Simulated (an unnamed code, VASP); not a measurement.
## YbRe: VASP beside the unnamed code

```
CELL_PARAMETERS angstrom
3.39395 0.00000 0.00000
0.00000 3.39395 0.00000
0.00000 0.00000 3.39395
ATOMIC_POSITIONS crystal
Yb 0.00000 0.00000 0.00000
Re 0.50000 0.50000 0.50000
```

Alike in both runs: task single point; functional r2SCAN; k mesh 10 × 10 × 10; occupations gaussian, width 0.05 eV; no spin polarisation.

|  | VASP | unnamed code |
| --- | --- | --- |
| version | VASP 6.6.1 | unnamed code |
| potentials or method | VASP PAW PBE potentials, release 64 (Yb, Re) | scalar-relativistic, plane waves, PAW |
| plane-wave cutoff (eV) | 520 | 500 |
| valence electrons in the cell | 31 | 39 |

The unnamed code gave:

```
gap on the k mesh at the Fermi level (eV) : none
pressure (GPa)                            : -4.6
```

Problem. Which values does VASP return?

Solution. gap on the k mesh at the Fermi level (eV): none; pressure (GPa): -4.3.

VASP's potentials were made for PBE, not for r2SCAN. A gap of «none» marks a metal or a gap that the smearing closes. With one functional, cell and mesh, what is left measures potentials, basis and numerics. VASP's potentials hold 31 valence electrons a cell and the unnamed code's 39, so a difference there can come from the potentials and not from the codes.

Spin-orbit coupling is off throughout.

Time and hardware:

|  | VASP | unnamed code |
| --- | --- | --- |
| wall time | not given | 6.3 s |
| run on | 1 core | 2 threads |
| processor | AMD EPYC 9R45 (Zen 5) | Arm Neoverse V2 |
| launch command | `mpirun -np 1 vasp_std > vasp.out` | `dft run input.yaml --threads 2 --pin off --max-ram 2662MiB --backend cpu --events-out ev --progress --plain --runs-dir out` |

Each time is that of a single run on a shared host, so it is rough. A run may also have computed things that aren't shown. The unnamed code was a development build. These times show the scale of the cost.
